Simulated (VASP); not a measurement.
# PbSe (Fm-3m) in VASP: further runs

The runs below take PbSe through single point, with r2SCAN.

Everything below comes from runs of VASP 6.6.1. Logs are shortened: lines on timing, memory, paths and dates and some standing lists are left out, and cuts for length are marked.

## 1. The cell of the first run

Symmetry: Fm-3m, No. 225, cubic system. Conventional cell: a = 6.178 Å, b = 6.178 Å, c = 6.178 Å, α = 90.00°, β = 90.00°, γ = 90.00°. Pb (site symmetry m-3m) has 6 Se at 3.09 Å within 4.1 Å. Within 4.1 Å of Se (site symmetry m-3m) lie 6 Pb at 3.09 Å.

## 2. Single point, r2SCAN

File POSCAR:

```
PbSe
1.0
    0.0000000000      3.0889947910      3.0889947910
    3.0889947910      0.0000000000      3.0889947910
    3.0889947910      3.0889947910      0.0000000000
Pb Se
1 1
Direct
    0.5000000000      0.5000000000      0.5000000000
    0.0000000000      0.0000000000      0.0000000000
```

File INCAR.step1:

```
SYSTEM = PbSe
ALGO = Normal ; EDIFF = 1E-4
ENCUT = 520 ; GGA = PE
ISMEAR = 0 ; LASPH = .True.
LCHARG = .False. ; LREAL = .False.
LWAVE = .True. ; NBANDS = 17
NELM = 60 ; PREC = Accurate
SIGMA = 0.05
```

File INCAR.step2:

```
SYSTEM = PbSe
ALGO = Normal ; EDIFF = 1E-7
ENCUT = 520 ; ISIF = 2
ISMEAR = 0 ; ISTART = 1
LASPH = .True. ; LCHARG = .False.
LMIXTAU = .True. ; LREAL = .False.
LWAVE = .False. ; METAGGA = R2SCAN
NBANDS = 17 ; NELM = 60
PREC = Accurate ; SIGMA = 0.05
```

File KPOINTS:

```
k-points
0
Gamma
  10 10 10
  0 0 0
```

Potentials or basis: VASP PAW PBE potentials, release 64 (Pb_d, Se).

Run with:

```console
$ cat potpaw_PBE.64/Pb_d/POTCAR potpaw_PBE.64/Se/POTCAR > POTCAR
$ cp INCAR.step1 INCAR
$ mpirun -np 1 vasp_std > vasp.out
$ cp INCAR.step2 INCAR
$ mpirun -np 1 vasp_std > vasp.out
```

OUTCAR:

```text
SYSTEM = PbSe
   EDIFF = 1E-7
   ENCUT = 520
   ISIF = 2
   ISMEAR = 0
   ISTART = 1
   LASPH = .True.
   LREAL = .False.
   METAGGA = R2SCAN
   NELM = 60
   PREC = Accurate

 ion  position               nearest neighbor table
   1  0.500  0.500  0.500-   2 3.09   2 3.09   2 3.09   2 3.09   2 3.09   2 3.09
   2  0.000  0.000  0.000-   1 3.09   1 3.09   1 3.09   1 3.09   1 3.09   1 3.09

  LATTYP: Found a face centered cubic cell.
 ALAT       =     6.1779895820

  Lattice vectors:

 A1 = (   0.0000000000,   3.0889947910,   3.0889947910)
 A2 = (   3.0889947910,   0.0000000000,   3.0889947910)
 A3 = (   3.0889947910,   3.0889947910,   0.0000000000)

Analysis of symmetry for initial positions (statically):
=====================================================================
 Subroutine PRICEL returns:
 Original cell was already a primitive cell.

 Routine SETGRP: Setting up the symmetry group for a
 face centered cubic supercell.

 Subroutine GETGRP returns: Found 48 space group operations
 (whereof 48 operations were pure point group operations)
 out of a pool of 48 trial point group operations.

The static configuration has the point symmetry O_h .

Analysis of symmetry for dynamics (positions and initial velocities):
=====================================================================
 Subroutine PRICEL returns:
 Original cell was already a primitive cell.

 Routine SETGRP: Setting up the symmetry group for a
 face centered cubic supercell.

 Subroutine GETGRP returns: Found 48 space group operations
 (whereof 48 operations were pure point group operations)
 out of a pool of 48 trial point group operations.

The dynamic configuration has the point symmetry O_h .

 Subroutine INISYM returns: Found 48 space group operations
 (whereof 48 operations are pure point group operations),
 and found     1 'primitive' translations

----------------------------------------------------------------------------------------

                                     Primitive cell

  volume of cell :      58.9497

  direct lattice vectors                    reciprocal lattice vectors
     0.000000000  3.088994791  3.088994791    -0.161864954  0.161864954  0.161864954
     3.088994791  0.000000000  3.088994791     0.161864954 -0.161864954  0.161864954
     3.088994791  3.088994791  0.000000000     0.161864954  0.161864954 -0.161864954

  length of vectors
     4.368498328  4.368498328  4.368498328     0.280358324  0.280358324  0.280358324

  position of ions in fractional coordinates (direct lattice)
     0.500000000  0.500000000  0.500000000
     0.000000000  0.000000000  0.000000000

  ion indices of the primitive-cell ions
   primitive index   ion index
                 1           1
                 2           2

----------------------------------------------------------------------------------------

 KPOINTS: k-points

Automatic generation of k-mesh.
 Grid dimensions read from file:
 generate k-points for:   10   10   10

 Generating k-lattice:

  Cartesian coordinates                     Fractional coordinates (reciprocal lattice)
    -0.016186495  0.016186495  0.016186495     0.100000000  0.000000000  0.000000000
     0.016186495 -0.016186495  0.016186495     0.000000000  0.100000000  0.000000000
     0.016186495  0.016186495 -0.016186495     0.000000000  0.000000000  0.100000000

  Length of vectors
     0.028035832  0.028035832  0.028035832

  Shift w.r.t. Gamma in fractional coordinates (k-lattice)
     0.000000000  0.000000000  0.000000000

 Subroutine IBZKPT returns following result:
 ===========================================

 Found     47 irreducible k-points:

 Following reciprocal coordinates:
            Coordinates               Weight
  0.000000  0.000000  0.000000      1.000000
  0.100000  0.000000  0.000000      8.000000
  0.200000  0.000000  0.000000      8.000000
  0.300000  0.000000  0.000000      8.000000
  0.400000  0.000000  0.000000      8.000000
  0.500000  0.000000  0.000000      4.000000
[... 16 lines left out ...]
  0.300000  0.300000  0.000000      6.000000
  0.400000  0.300000  0.000000     24.000000
 [... further k-points ...]
   k-points           NKPTS =     47   k-points in BZ     NKDIM =     47   number of bands    NBANDS=     17
   number of dos      NEDOS =    301   number of ions     NIONS =      2
   total plane-waves  NPLWV =  32768
   dimension x,y,z NGX =    32 NGY =   32 NGZ =   32
   dimension x,y,z NGXF=    64 NGYF=   64 NGZF=   64
   ions per type =               1   1
   NGX,Y,Z   is equivalent  to a cutoff of  12.18, 12.18, 12.18 a.u.
   NGXF,Y,Z  is equivalent  to a cutoff of  24.36, 24.36, 24.36 a.u.
 SYSTEM =  PbSe
   PREC   = accura    normal or accurate (medium, high low for compatibility)
   ISTART =      1    job   : 0-new  1-cont  2-samecut
   ICHARG =      0    charge: 1-file 2-atom 10-const
   ISPIN  =      1    spin polarized calculation?
   LNONCOLLINEAR =      F non collinear calculations
   LSORBIT =      F    spin-orbit coupling
   LASPH  =      T    aspherical Exc in radial PAW
   ENCUT  =  520.0 eV  38.22 Ry    6.18 a.u.   8.12  8.12  8.12*2*pi/ulx,y,z
   NELM   =     60;   NELMIN=  2; NELMDL=  0     # of ELM steps
   EDIFF  = 0.1E-06   stopping-criterion for ELM
   LREAL  =      F    real-space projection
   EDIFFG = 0.1E-05   stopping-criterion for IOM
   NSW    =      0    number of steps for IOM
   IBRION =     -1    ionic relax: 0-MD 1-quasi-New 2-CG
   NFREE  =      0    steps in history (QN), initial steepest desc. (CG)
   ISIF   =      2    stress and relaxation
   ISYM   =      2    0-nonsym 1-usesym 2-fastsym
   POTIM  = 0.5000    time-step for ionic-motion
   TEBEG  =    0.0;   TEEND  =   0.0 temperature during run
   PSTRESS=    0.0 pullay stress
   NELECT =      20.0000    total number of electrons
   NUPDOWN=      -1.0000    fix difference up-down
   EMIN   =  10.00;   EMAX   =-10.00  energy-range for DOS
   EFERMI =   0.00;   METHOD = LEGACY
   ISMEAR =     0;   SIGMA  =   0.05  broadening in eV -4-tet -1-fermi 0-gaus
   EFERMI_NEDOS =   21; number of points for ismear=-14 and -15
   IALGO  =     38    algorithm
   IMIX   =      4    mixing-type and parameters
     AMIX     =   0.40;   BMIX     =  1.00
     AMIX_MAG =   1.60;   BMIX_MAG =  1.00
  volume/ion in A,a.u.               =      29.47       198.91
  Fermi-wavevector in a.u.,A,eV,Ry     =   1.141802  2.157694 17.738091  1.303713
  Thomas-Fermi vector in A             =   2.278502
   LORBIT       =      0    0 simple, 1 ext, 2 COOP (PROOUT), +10 PAW based schemes
   METAGGA = R2SCAN    functional components
   LHFCALC =     F    Hartree Fock is set to
   AEXX    =    0.0000 exact exchange contribution
   IVDW    =     0    specifies the selected vdW correction
   LEPSILON=     F    determine dielectric tensor
   LRPA    =     F    only Hartree local field effects (RPA)
 non-spin polarized calculation
 Gauss-broadening in eV      SIGMA  =   0.05
  energy-cutoff  :      520.00
  volume of cell :       58.95
 maximum number of plane-waves:      1604
   NGX = 17   NGY = 17   NGZ = 17

 number of electron      19.9999993 magnetization

 Free energy of the ion-electron system (eV)
  ---------------------------------------------------
  ext. energy  EPLUGINS =         0.00000000
  ---------------------------------------------------
  free energy    TOTEN  =       -71.93895833 eV

  energy without entropy =      -71.93895833  energy(sigma->0) =      -71.93895833

 E-fermi :   4.7728     XC(G=0):  -9.9314

 val. band max:        4.5529551900   @ k =   0.5000   0.0000   0.0000
 cond. band min:       5.2238418316   @ k =   0.5000   0.0000   0.0000
 fundamental gap:      0.6708866416
 Fermi energy:         4.7728485720

 k-point     1 :       0.0000    0.0000    0.0000
  band No.  band energies     occupation
      1     -12.8488      2.00000
      2     -12.8488      2.00000
      3     -12.8488      2.00000
      4     -12.8440      2.00000
      5     -12.8440      2.00000
      6      -9.3336      2.00000
[... 9 lines left out ...]
     16      11.5928      0.00000
     17      13.2830      0.00000

 k-point     2 :       0.1000    0.0000    0.0000
  band No.  band energies     occupation
      1     -12.8484      2.00000
      2     -12.8481      2.00000
      3     -12.8481      2.00000
      4     -12.8440      2.00000
      5     -12.8440      2.00000
      6      -9.2584      2.00000
[... 9 lines left out ...]
     16      11.8202      0.00000
     17      14.0166      0.00000

 k-point     3 :       0.2000    0.0000    0.0000
  band No.  band energies     occupation
      1     -12.8530      2.00000
      2     -12.8530      2.00000
      3     -12.8475      2.00000
      4     -12.8376      2.00000
      5     -12.8376      2.00000
      6      -9.0449      2.00000
[... 9 lines left out ...]
     16      12.4060      0.00000
     17      15.4559      0.00000

 k-point     4 :       0.3000    0.0000    0.0000
  band No.  band energies     occupation
      1     -12.8601      2.00000
      2     -12.8601      2.00000
      3     -12.8466      2.00000
      4     -12.8287      2.00000
      5     -12.8287      2.00000
      6      -8.7369      2.00000
[... 9 lines left out ...]
     16      13.2985      0.00000
     17      16.7946      0.00000
[... 343 lines left out ...]
      1     -12.8659      2.00000
      2     -12.8587      2.00000
      3     -12.8441      2.00000
      4     -12.8341      2.00000
      5     -12.8276      2.00000
      6      -8.6259      2.00000
[... 9 lines left out ...]
     16      14.6232      0.00000
     17      15.2448      0.00000

 k-point    23 :       0.3000    0.3000    0.0000
  band No.  band energies     occupation
      1     -12.9102      2.00000
      2     -12.8590      2.00000
      3     -12.8328      2.00000
      4     -12.8232      2.00000
      5     -12.8232      2.00000
      6      -8.5157      2.00000
[... 9 lines left out ...]
     16      15.1248      0.00000
     17      15.6498      0.00000

 k-point    24 :       0.4000    0.3000    0.0000
  band No.  band energies     occupation
      1     -12.9265      2.00000
      2     -12.8589      2.00000
      3     -12.8344      2.00000
      4     -12.8189      2.00000
      5     -12.8165      2.00000
      6      -8.2774      2.00000
[... 9 lines left out ...]
     16      15.8445      0.00000
     17      16.5649      0.00000

 [... further k-points ...]

------------------------ aborting loop because EDIFF is reached ----------------------------------------

  FORCE on cell =-STRESS in cart. coord.  units (eV):
  Direction    XX          YY          ZZ          XY          YZ          ZX
  --------------------------------------------------------------------------------------
  -------------------------------------------------------------------------------------
  Total        0.0010385      0.0010385      0.0010385      0.0000000      0.0000000      0.0000000
  in kB        0.0282252      0.0282252      0.0282252      0.0000000      0.0000000      0.0000000
  external PRESSURE =       0.0282252 kB  Pullay stress =       0.0000000 kB

 VOLUME and BASIS-vectors are now :
 -----------------------------------------------------------------------------
  energy-cutoff  :      520.00
  volume of cell :       58.95
      direct lattice vectors                 reciprocal lattice vectors
     0.000000000  3.088994791  3.088994791    -0.161864954  0.161864954  0.161864954
     3.088994791  0.000000000  3.088994791     0.161864954 -0.161864954  0.161864954
     3.088994791  3.088994791  0.000000000     0.161864954  0.161864954 -0.161864954

 POSITION                                       TOTAL-FORCE (eV/Angst)
 -----------------------------------------------------------------------------------
      3.08899      3.08899      3.08899        -0.000000     -0.000000      0.000000
      0.00000      0.00000      0.00000         0.000000      0.000000     -0.000000
 -----------------------------------------------------------------------------------
    total drift:                               -0.000000     -0.000000      0.000000

  FREE ENERGIE OF THE ION-ELECTRON SYSTEM (eV)
  ---------------------------------------------------
  free  energy   TOTEN  =       -71.9389583258 eV

  energy  without entropy=      -71.9389583258  energy(sigma->0) =      -71.93895833
```

Wall time 55 s (1 thread of Intel Xeon 6975P-C (Granite Rapids), shared host); peak memory 0.21 GiB.

Results:

| Quantity | Value |
| --- | --- |
| Free energy | -71.9390 eV |
| Pressure | 0.0 GPa |
| Band gap on the k mesh | 0.67 eV |

Levels at points of the mesh, in eV from the valence-band top:
```
           k point  band 6  band 7  band 8  band 9  band 10  band 11  band 12  band 13  band 14  band 15
(0.00, 0.00, 0.00)  -13.89   -6.38   -1.87   -1.87    -1.87     5.00     5.00     5.00     7.04     7.04
(0.50, 0.00, 0.00)  -12.85   -8.89   -1.48   -1.48     0.00     0.67     2.00     2.00     9.07    10.63
(0.50, 0.50, 0.00)  -12.49   -7.48   -4.89   -3.19    -3.19     4.16     5.91     5.91     6.37    11.79
```

Caveat: the PAW data sets were made with another functional, which shifts forces and pressure a little; spin-orbit coupling is left out, which moves the levels of the heavy elements.

## 3. Single point, r2SCAN (29.84 Å³/atom)

This run uses another cell than the first one, of 29.84 Å³/atom.

File POSCAR:

```
PbSe
1.0
    0.0000000000      3.1017896314      3.1017896314
    3.1017896314      0.0000000000      3.1017896314
    3.1017896314      3.1017896314      0.0000000000
Pb Se
1 1
Direct
    0.5000000000      0.5000000000      0.5000000000
    0.0000000000      0.0000000000      0.0000000000
```

File INCAR.step1:

```
SYSTEM = PbSe
PREC = Accurate
ENCUT = 520
ISMEAR = 0
SIGMA = 0.05
LREAL = .False.
LASPH = .True.
NELM = 80
NBANDS = 17
GGA = PE
ALGO = Normal
EDIFF = 1E-4
LWAVE = .True.
LCHARG = .False.
```

File INCAR.step2:

```
SYSTEM = PbSe
PREC = Accurate
ENCUT = 520
EDIFF = 1E-7
ISMEAR = 0
SIGMA = 0.05
LREAL = .False.
LASPH = .True.
NELM = 80
ALGO = Normal
ISIF = 2
LWAVE = .False.
LCHARG = .False.
METAGGA = R2SCAN
LMIXTAU = .True.
NBANDS = 17
ISTART = 1
```

File KPOINTS:

```
Automatic mesh
0
Gamma
  10 10 10
  0 0 0
```

Potentials or basis: VASP PAW PBE potentials, release 64 (Pb_d, Se).

Run with:

```console
$ cat potpaw_PBE.64/Pb_d/POTCAR potpaw_PBE.64/Se/POTCAR > POTCAR
$ cp INCAR.step1 INCAR
$ mpirun -np 1 vasp_std > vasp.out
$ cp INCAR.step2 INCAR
$ mpirun -np 1 vasp_std > vasp.out
```

It took 90 s on 1 thread of Intel Xeon 6975P-C (Granite Rapids), shared host; peak memory 0.25 GiB.

It converged, with:

- Free energy: -71.9378 eV
- Pressure: -0.6 GPa
- Band gap on the k mesh: 0.71 eV

Levels at points of the mesh, in eV from the valence-band top:
| k point | band 7 | band 8 | band 9 | band 10 | band 11 | band 12 | band 13 | band 14 |
| --- | --- | --- | --- | --- | --- | --- | --- | --- |
| (0.00, 0.00, 0.00) | -6.39 | -1.81 | -1.81 | -1.81 | 4.98 | 4.98 | 4.98 | 7.08 |
| (0.50, 0.00, 0.00) | -8.81 | -1.42 | -1.42 | 0.00 | 0.71 | 2.04 | 2.04 | 9.06 |
| (0.50, 0.50, 0.00) | -7.45 | -4.78 | -3.10 | -3.10 | 4.22 | 5.87 | 5.87 | 6.33 |

Caveat: the PAW data sets were made with another functional, which shifts forces and pressure a little; spin-orbit coupling is left out, which moves the levels of the heavy elements.

## 4. Single point, r2SCAN

This run uses another cell than the first one, of 30.03 Å³/atom.

File POSCAR:

```
PbSe
1.0
    0.0000000000      3.1081261989      3.1081261989
    3.1081261989      0.0000000000      3.1081261989
    3.1081261989      3.1081261989      0.0000000000
Pb Se
1 1
Direct
    0.5000000000      0.5000000000      0.5000000000
    0.0000000000      0.0000000000      0.0000000000
```

File INCAR.step1:

```
  PREC = Accurate
  ENCUT = 520
  ISMEAR = 0
  SIGMA = 0.05
  LREAL = F
  LASPH = T
  NELM = 60
  NBANDS = 17
  GGA = PE
  ALGO = Normal
  EDIFF = 1E-4
  LWAVE = T
  LCHARG = F
```

File INCAR.step2:

```
  PREC = Accurate
  ENCUT = 520
  EDIFF = 1E-6
  ISMEAR = 0
  SIGMA = 0.05
  LREAL = F
  LASPH = T
  NELM = 60
  ALGO = Normal
  ISIF = 2
  LWAVE = F
  LCHARG = F
  METAGGA = R2SCAN
  LMIXTAU = T
  NBANDS = 17
  ISTART = 1
```

File KPOINTS:

```
Automatic mesh
0
Gamma
  10 10 10
```

Run with:

```console
$ cat potpaw_PBE.64/Pb_d/POTCAR potpaw_PBE.64/Se/POTCAR > POTCAR
$ cp INCAR.step1 INCAR
$ mpirun -np 1 vasp_std > vasp.out
$ cp INCAR.step2 INCAR
$ mpirun -np 1 vasp_std > vasp.out
```

It took 72 s on 1 thread of Intel Xeon 6975P-C (Granite Rapids), shared host; peak memory 0.24 GiB.

Results (log left out):

```yaml
Free_energy: -71.9361 eV
Pressure: -0.9 GPa
Band_gap_on_the_k_mesh: 0.73 eV
```

Levels at points of the mesh, in eV from the valence-band top:
```tsv
k point	band 8	band 9	band 10	band 11	band 12	band 13
(0.00, 0.00, 0.00)	-1.77	-1.77	-1.77	4.97	4.97	4.97
(0.50, 0.00, 0.00)	-1.39	-1.39	0.00	0.73	2.05	2.05
(0.50, 0.50, 0.00)	-4.72	-3.06	-3.06	4.25	5.85	5.85
```

Caveat: the PAW data sets were made with another functional, which shifts forces and pressure a little; spin-orbit coupling is left out, which moves the levels of the heavy elements.

## 5. The runs side by side

| cell | gap on the mesh (eV) | pressure (GPa) |
| --- | --- | --- |
| a = 4.368 Å, angles 60.0°, 2 atoms | 0.67 | 0.0 |
| a = 4.387 Å, angles 60.0°, 2 atoms | 0.71 | -0.6 |
| a = 4.396 Å, angles 60.0°, 2 atoms | 0.73 | -0.9 |

Alike in all rows: task single point; level r2SCAN; potentials or basis VASP PAW PBE potentials, release 64 (Pb_d, Se); no spin polarisation; k mesh 10 × 10 × 10; cutoff (eV) 520; smearing gaussian 0.05 eV.

Caveats: the PAW data sets were made with another functional, which shifts forces and pressure a little; spin-orbit coupling is left out, which moves the levels of the heavy elements.

Total energies depend on the potentials used, so only differences within one code and one set of settings carry meaning.
